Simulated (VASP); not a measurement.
# GaN (P6_3mc) in VASP: notebook, part 2 of 3

VASP 6.6.1. The steps go on from the part before.

### 3 Single point, r2SCAN (biaxial strain in the a-b plane: +6.0 %, then relaxed in part)

Input file POSCAR:

```
GaN
1.0
    3.3740827218      0.0000000000      0.0000000000
   -1.6870413609      2.9220413515      0.0000000000
    0.0000000000      0.0000000000      5.0380986077
Ga N
2 2
Direct
    0.6666666667      0.3333333333      0.4928983519
    0.3333333333      0.6666666667      0.9928983519
    0.6666666667      0.3333333333      0.8821016481
    0.3333333333      0.6666666667      0.3821016481
```

Input file INCAR.step1:

```
SYSTEM = GaN
PREC     = Accurate       ! precision mode
ENCUT    = 520            ! plane-wave cutoff, eV
ISMEAR   = 0              ! smearing method
SIGMA    = 0.02           ! smearing width, eV
LREAL    = .False.        ! projectors in reciprocal space
LASPH    = .True.         ! aspherical terms in the spheres
NELM     = 60             ! most SCF steps
NBANDS   = 26             ! bands
GGA      = PE             ! functional
ALGO     = Normal         ! electronic algorithm
EDIFF    = 1E-4           ! SCF threshold, eV
LWAVE    = .True.         ! write WAVECAR
LCHARG   = .False.        ! write CHGCAR
```

Input file INCAR.step2:

```
SYSTEM = GaN
PREC     = Accurate       ! precision mode
ENCUT    = 520            ! plane-wave cutoff, eV
EDIFF    = 1E-6           ! SCF threshold, eV
ISMEAR   = 0              ! smearing method
SIGMA    = 0.02           ! smearing width, eV
LREAL    = .False.        ! projectors in reciprocal space
LASPH    = .True.         ! aspherical terms in the spheres
NELM     = 60             ! most SCF steps
ALGO     = Normal         ! electronic algorithm
ISIF     = 2              ! what is computed and relaxed
LWAVE    = .False.        ! write WAVECAR
LCHARG   = .False.        ! write CHGCAR
METAGGA  = R2SCAN         ! meta-GGA
LMIXTAU  = .True.       
NBANDS   = 26             ! bands
ISTART   = 1
```

Input file KPOINTS:

```
regular mesh
0
Gamma
  12 12 6
  0 0 0
```

Potentials or basis: VASP PAW PBE potentials, release 64 (Ga_d, N).

Started as:

```console
$ cat potpaw_PBE.64/Ga_d/POTCAR potpaw_PBE.64/N/POTCAR > POTCAR
$ cp INCAR.step1 INCAR
$ mpirun -np 1 vasp_std > vasp.out
$ cp INCAR.step2 INCAR
$ mpirun -np 1 vasp_std > vasp.out
```

OUTCAR:

```text
SYSTEM = GaN
   PREC = Accurate
   ENCUT = 520
   EDIFF = 1E-6
   ISMEAR = 0
   LREAL = .False.
   LASPH = .True.
   NELM = 60
   ISIF = 2
   METAGGA = R2SCAN
   ISTART = 1

 ion  position               nearest neighbor table
   1  0.667  0.333  0.493-   3 1.96   4 2.03   4 2.03   4 2.03
   2  0.333  0.667  0.993-   4 1.96   3 2.03   3 2.03   3 2.03
   3  0.667  0.333  0.882-   1 1.96   2 2.03   2 2.03   2 2.03
   4  0.333  0.667  0.382-   2 1.96   1 2.03   1 2.03   1 2.03

  LATTYP: Found a hexagonal cell.
 ALAT       =     3.3740827218
 C/A-ratio  =     1.4931757823

  Lattice vectors:

 A1 = (   3.3740827218,   0.0000000000,   0.0000000000)
 A2 = (  -1.6870413609,   2.9220413515,   0.0000000000)
 A3 = (   0.0000000000,   0.0000000000,   5.0380986077)

Analysis of symmetry for initial positions (statically):
=====================================================================
 Subroutine PRICEL returns:
 Original cell was already a primitive cell.

 Routine SETGRP: Setting up the symmetry group for a
 hexagonal supercell.

 Subroutine GETGRP returns: Found 12 space group operations
 (whereof  6 operations were pure point group operations)
 out of a pool of 24 trial point group operations.

The static configuration has the point symmetry C_3v.
 The point group associated with its full space group is C_6v.

Analysis of symmetry for dynamics (positions and initial velocities):
=====================================================================
 Subroutine PRICEL returns:
 Original cell was already a primitive cell.

 Routine SETGRP: Setting up the symmetry group for a
 hexagonal supercell.

 Subroutine GETGRP returns: Found 12 space group operations
 (whereof  6 operations were pure point group operations)
 out of a pool of 24 trial point group operations.

The dynamic configuration has the point symmetry C_3v.
 The point group associated with its full space group is C_6v.

 Subroutine INISYM returns: Found 12 space group operations
[... 114 lines left out ...]
   EMIN   =  10.00;   EMAX   =-10.00  energy-range for DOS
   EFERMI =   0.00;   METHOD = LEGACY
   ISMEAR =     0;   SIGMA  =   0.02  broadening in eV -4-tet -1-fermi 0-gaus
   EFERMI_NEDOS =   21; number of points for ismear=-14 and -15
   IALGO  =     38    algorithm
   IMIX   =      4    mixing-type and parameters
     AMIX     =   0.40;   BMIX     =  1.00
     AMIX_MAG =   1.60;   BMIX_MAG =  1.00
  volume/ion in A,a.u.               =      12.42        83.80
  Fermi-wavevector in a.u.,A,eV,Ry     =   1.470526  2.778891 29.421879  2.162447
  Thomas-Fermi vector in A             =   2.585772
   LORBIT       =      0    0 simple, 1 ext, 2 COOP (PROOUT), +10 PAW based schemes
   METAGGA = R2SCAN    functional components
   LHFCALC =     F    Hartree Fock is set to
   AEXX    =    0.0000 exact exchange contribution
   IVDW    =     0    specifies the selected vdW correction
   LEPSILON=     F    determine dielectric tensor
   LRPA    =     F    only Hartree local field effects (RPA)
 non-spin polarized calculation
 Gauss-broadening in eV      SIGMA  =   0.02
  energy-cutoff  :      520.00
  volume of cell :       49.67
 maximum number of plane-waves:      1375
 NGX is ok and might be reduce to    28

 number of electron      35.9999996 magnetization

 Free energy of the ion-electron system (eV)
  ---------------------------------------------------
  ext. energy  EPLUGINS =         0.00000000
  ---------------------------------------------------
  free energy    TOTEN  =       -43.44787170 eV

  energy without entropy =      -43.44787170  energy(sigma->0) =      -43.44787170

 E-fermi :   4.4974     XC(G=0): -12.1503

 val. band max:        4.3911825023   @ k =   0.0000   0.0000   0.0000
 cond. band min:       5.9324691347   @ k =   0.0000   0.0000   0.0000
 fundamental gap:      1.5412866324
 Fermi energy:         4.4974089949

 k-point     1 :       0.0000    0.0000    0.0000
  band No.  band energies     occupation
      1     -11.8987      2.00000
      2     -11.1414      2.00000
      3      -9.6036      2.00000
      4      -9.6027      2.00000
      5      -9.6027      2.00000
      6      -9.5427      2.00000
[... 685 lines left out ...]
     25      15.6819      0.00000
     26      17.0775      0.00000

 [... further k-points ...]
[... 5 lines left out ...]
  --------------------------------------------------------------------------------------
  -------------------------------------------------------------------------------------
  Total       -6.3123684     -6.3123684      0.2848487      0.0000000     -0.0000000     -0.0000000
  in kB     -203.6076881   -203.6076881      9.1878962      0.0000000     -0.0000000     -0.0000000
  external PRESSURE =    -132.6758267 kB  Pullay stress =       0.0000000 kB

 VOLUME and BASIS-vectors are now :
 -----------------------------------------------------------------------------
  energy-cutoff  :      520.00
  volume of cell :       49.67
      direct lattice vectors                 reciprocal lattice vectors
     3.374082722  0.000000000  0.000000000     0.296376847  0.171113253  0.000000000
    -1.687041361  2.922041351  0.000000000     0.000000000  0.342226505  0.000000000
     0.000000000  0.000000000  5.038098608     0.000000000  0.000000000  0.198487580

 POSITION                                       TOTAL-FORCE (eV/Angst)
 -----------------------------------------------------------------------------------
      1.68704      0.97401      2.48327        -0.000000      0.000000     -0.017743
     -0.00000      1.94803      5.00232         0.000000     -0.000000     -0.017743
      1.68704      0.97401      4.44412        -0.000000      0.000000      0.017743
     -0.00000      1.94803      1.92507        -0.000000      0.000000      0.017743
 -----------------------------------------------------------------------------------
    total drift:                                0.000001      0.000001      0.036052

  FREE ENERGIE OF THE ION-ELECTRON SYSTEM (eV)
  ---------------------------------------------------
  free  energy   TOTEN  =       -43.4478716952 eV

  energy  without entropy=      -43.4478716952  energy(sigma->0) =      -43.44787170
```

It took 4 min on 1 thread of Intel Xeon 6975P-C (Granite Rapids), shared host; peak memory 0.24 GiB.

What came out:

* Free energy: -43.4479 eV
* Pressure: -13.3 GPa
* Largest force: 0.018 eV/Å
* Band gap on the k mesh: 1.54 eV

Forces on the atoms (eV/Å):
```
Ga   0.000  0.000 -0.018
Ga   0.000  0.000 -0.018
N    0.000  0.000  0.018
N    0.000  0.000  0.018
```

Stress tensor (GPa, compression positive):
```
-20.36   0.00   0.00
  0.00 -20.36   0.00
  0.00   0.00   0.92
```

Levels at points of the mesh, in eV from the valence-band top:
```tsv
k point	band 16	band 17	band 18	band 19	band 20	band 21
(0.00, 0.00, 0.00)	-0.30	-0.30	0.00	1.54	3.14	9.17
(0.50, 0.00, 0.00)	-3.07	-2.11	-1.11	4.46	5.32	6.80
(0.00, 0.00, 0.50)	-0.92	-0.92	-0.92	3.73	3.73	8.84
(0.50, 0.00, 0.50)	-2.17	-1.58	-1.58	4.53	4.53	7.79
```

Caveat: the cell differs from its parent crystal (biaxial strain in the a-b plane: +6.0 %, then relaxed in part); the stress differs along the axes, from -20 to 1 GPa; the PAW data sets were made with another functional, which shifts forces and pressure a little.

### 4 Single point, r2SCAN

This run uses another cell than the first one, of 9.31 Å³/atom.

Input file POSCAR:

```
GaN
1.0
    2.9766855501      0.0000000000      0.0000000000
   -1.4883427750      2.5778853054      0.0000000000
    0.0000000000      0.0000000000      4.8555575426
Ga N
2 2
Direct
    0.6666666667      0.3333333333      0.4995719049
    0.3333333333      0.6666666667      0.9995719049
    0.6666666667      0.3333333333      0.8754280951
    0.3333333333      0.6666666667      0.3754280951
```

Input file INCAR.step1:

```
SYSTEM = GaN
ALGO = Normal ; EDIFF = 1E-4
ENCUT = 520 ; GGA = PE
ISMEAR = 0 ; LASPH = .True.
LCHARG = .False. ; LREAL = .False.
LWAVE = .True. ; NBANDS = 26
NELM = 60 ; PREC = Accurate
SIGMA = 0.02
```

Input file INCAR.step2:

```
SYSTEM = GaN
ALGO = Normal ; EDIFF = 1E-6
ENCUT = 520 ; ISIF = 2
ISMEAR = 0 ; ISTART = 1
LASPH = .True. ; LCHARG = .False.
LMIXTAU = .True. ; LREAL = .False.
LWAVE = .False. ; METAGGA = R2SCAN
NBANDS = 26 ; NELM = 60
PREC = Accurate ; SIGMA = 0.02
```

Input file KPOINTS:

```
k-points
0
Gamma
  12 12 6
  0 0 0
```

Potentials or basis: VASP PAW PBE potentials, release 64 (Ga_d, N).

Started as:

```console
$ cat potpaw_PBE.64/Ga_d/POTCAR potpaw_PBE.64/N/POTCAR > POTCAR
$ cp INCAR.step1 INCAR
$ mpirun -np 1 vasp_std > vasp.out
$ cp INCAR.step2 INCAR
$ mpirun -np 1 vasp_std > vasp.out
```

OUTCAR:

```text
SYSTEM = GaN
   EDIFF = 1E-6
   ENCUT = 520
   ISIF = 2
   ISMEAR = 0
   ISTART = 1
   LASPH = .True.
   LREAL = .False.
   METAGGA = R2SCAN
   NELM = 60
   PREC = Accurate

 ion  position               nearest neighbor table
   1  0.667  0.333  0.500-   4 1.82   4 1.82   4 1.82   3 1.82
   2  0.333  0.667  1.000-   3 1.82   3 1.82   3 1.82   4 1.82
   3  0.667  0.333  0.875-   2 1.82   2 1.82   2 1.82   1 1.82
   4  0.333  0.667  0.375-   1 1.82   1 1.82   1 1.82   2 1.82

  LATTYP: Found a hexagonal cell.
 ALAT       =     2.9766855501
 C/A-ratio  =     1.6311959933

  Lattice vectors:

 A1 = (   2.9766855501,   0.0000000000,   0.0000000000)
 A2 = (  -1.4883427750,   2.5778853054,   0.0000000000)
 A3 = (   0.0000000000,   0.0000000000,   4.8555575426)

Analysis of symmetry for initial positions (statically):
=====================================================================
 Subroutine PRICEL returns:
 Original cell was already a primitive cell.

 Routine SETGRP: Setting up the symmetry group for a
 hexagonal supercell.

[... 167 lines left out ...]
  ext. energy  EPLUGINS =         0.00000000
  ---------------------------------------------------
  free energy    TOTEN  =       -42.43962301 eV

  energy without entropy =      -42.43962301  energy(sigma->0) =      -42.43962301

 E-fermi :   7.6326     XC(G=0): -13.8937

 val. band max:        7.5494925604   @ k =   0.0000   0.0000   0.0000
 cond. band min:      11.2519435363   @ k =   0.0000   0.0000   0.0000
 fundamental gap:      3.7024509759
 Fermi energy:         7.6326312963

 k-point     1 :       0.0000    0.0000    0.0000
  band No.  band energies     occupation
      1     -11.2405      2.00000
      2      -9.6191      2.00000
      3      -6.6423      2.00000
      4      -6.6143      2.00000
      5      -6.6143      2.00000
      6      -6.4920      2.00000
[... 685 lines left out ...]
     25      20.9991      0.00000
     26      23.5050      0.00000

 [... further k-points ...]
[... 5 lines left out ...]
  --------------------------------------------------------------------------------------
  -------------------------------------------------------------------------------------
  Total       14.4251291     14.4251291     14.3822155      0.0000000      0.0000000     -0.0000000
  in kB      620.2897935    620.2897934    618.4444811      0.0000000      0.0000000     -0.0000000
  external PRESSURE =     619.6746893 kB  Pullay stress =       0.0000000 kB

 VOLUME and BASIS-vectors are now :
 -----------------------------------------------------------------------------
  energy-cutoff  :      520.00
  volume of cell :       37.26
      direct lattice vectors                 reciprocal lattice vectors
     2.976685550  0.000000000  0.000000000     0.335944117  0.193957427  0.000000000
    -1.488342775  2.577885305  0.000000000     0.000000000  0.387914853  0.000000000
     0.000000000  0.000000000  4.855557543     0.000000000  0.000000000  0.205949572

 POSITION                                       TOTAL-FORCE (eV/Angst)
 -----------------------------------------------------------------------------------
      1.48834      0.85930      2.42570         0.000000      0.000000      0.001867
     -0.00000      1.71859      4.85348        -0.000000      0.000000      0.001867
      1.48834      0.85930      4.25069         0.000000     -0.000000     -0.001867
     -0.00000      1.71859      1.82291         0.000000      0.000000     -0.001867
 -----------------------------------------------------------------------------------
    total drift:                                0.000001      0.000002      0.020007

  FREE ENERGIE OF THE ION-ELECTRON SYSTEM (eV)
  ---------------------------------------------------
  free  energy   TOTEN  =       -42.4396230081 eV

  energy  without entropy=      -42.4396230081  energy(sigma->0) =      -42.43962301
```

OSZICAR.step1:

```text
N       E                     dE             d eps       ncg     rms          rms(c)
DAV:   1     0.271175367193E+03    0.27118E+03   -0.17588E+04  4554   0.274E+03
DAV:   2     0.497288382497E+01   -0.26620E+03   -0.25090E+03  4224   0.486E+02
DAV:   3    -0.265865252011E+02   -0.31559E+02   -0.31173E+02  4700   0.141E+02
DAV:   4    -0.275099818911E+02   -0.92346E+00   -0.92047E+00  4546   0.257E+01
DAV:   5    -0.275281994782E+02   -0.18218E-01   -0.18205E-01  4872   0.356E+00    0.122E+01
DAV:   6    -0.225807155304E+02    0.49475E+01   -0.97283E+00  6578   0.593E+01    0.326E+00
DAV:   7    -0.226978208310E+02   -0.11711E+00   -0.22782E+00  4220   0.106E+01    0.306E+00
DAV:   8    -0.226883336283E+02    0.94872E-02   -0.14088E-01  5474   0.733E+00    0.676E-01
DAV:   9    -0.226758366669E+02    0.12497E-01   -0.45234E-02  6576   0.455E+00    0.234E-01
DAV:  10    -0.226763971855E+02   -0.56052E-03   -0.43999E-03  4220   0.543E-01    0.794E-02
DAV:  11    -0.226764295337E+02   -0.32348E-04   -0.27610E-04  4254   0.374E-01
   1 F= -.22676430E+02 E0= -.22676430E+02  d E =-.191675E-17
```

Run time: 86 s. Hardware: 1 thread of Intel Xeon 6975P-C (Granite Rapids), shared host; peak memory 0.2 GiB.

What came out:

```yaml
Free_energy: -42.4396 eV
Pressure: 62.0 GPa
Band_gap_on_the_k_mesh: 3.70 eV
```

Levels at points of the mesh, in eV from the valence-band top:
| k point | band 14 | band 15 | band 16 | band 17 | band 18 | band 19 | band 20 | band 21 | band 22 | band 23 |
| --- | --- | --- | --- | --- | --- | --- | --- | --- | --- | --- |
| (0.00, 0.00, 0.00) | -1.35 | -1.35 | -0.09 | 0.00 | 0.00 | 3.70 | 6.22 | 11.15 | 11.82 | 11.82 |
| (0.50, 0.00, 0.00) | -6.24 | -5.32 | -3.65 | -2.92 | -1.32 | 6.16 | 6.74 | 7.67 | 11.14 | 12.09 |
| (0.00, 0.00, 0.50) | -4.38 | -0.69 | -0.69 | -0.69 | -0.69 | 6.11 | 6.11 | 10.29 | 10.29 | 12.31 |
| (0.50, 0.00, 0.50) | -7.95 | -2.58 | -2.58 | -2.46 | -2.46 | 5.48 | 5.48 | 9.67 | 9.67 | 12.23 |

Caveat: the cell stands under pressure; the PAW data sets were made with another functional, which shifts forces and pressure a little. A k mesh can miss the band edges.

(Continued in part 3 of 3.)
